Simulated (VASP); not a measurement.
The system is SnH2.

```
Sn H
1.0
    -1.87570    1.87570    2.50661
     1.87570   -1.87570    2.50661
     1.87570    1.87570   -2.50661
Sn H
1 2
Direct
  0.00000 0.00000 0.00000
  0.75000 0.25000 0.50000
  0.25000 0.75000 0.50000
```

The cell was generated, and may not be a known phase.

```yaml
Program: VASP 6.6.1
Task: relaxation of cell and atoms
Functional: PBE
Potentials_or_basis: VASP PAW PBE potentials, release 64 (Sn_d, H)
Cutoff: 500 eV
k_mesh: 5 × 5 × 5
Occupations: gaussian, width 0.15 eV
Spin: no spin polarisation
```

At the start: pressure 2.6 GPa; volume 11.76 Å³/atom.

**Question.** Where does the relaxation end?

**Answer.** Over 5 steps the energy falls by 9.1 meV/atom and the volume is 12.32 Å³/atom (+4.8 %); space group I4/mmm (No. 139, to 0.1 Å) before and after.

The path:
```csv
step,energy change (eV),largest force (eV/Å),pressure (GPa),volume (Å³)
1,0.0000,0.0000,2.55,35.28
2,-0.0183,0.0000,0.74,36.24
3,-0.0235,0.0000,-1.03,37.32
4,-0.0237,0.0000,-0.74,37.16
5,-0.0272,0.0000,-0.44,36.96
```

Final structure:
```
CELL_PARAMETERS angstrom
-1.87924 1.87924 2.61632
1.87924 -1.87924 2.61632
1.87924 1.87924 -2.61632
ATOMIC_POSITIONS crystal
Sn 0.00000 0.00000 0.00000
H 0.75000 0.25000 0.50000
H 0.25000 0.75000 0.50000
```

Caveat: the k points lie up to 0.41 Å⁻¹ apart in the final cell, too coarse for converged energies and pressures of a metal.

The PBE cell relaxation behind this (3 atoms in its input) took 84 s (wall time) on one MPI rank of Intel Xeon 8481C. The command was `mpirun -np 1 vasp_std > vasp.out`. The host was shared with other jobs, which can slow a run.
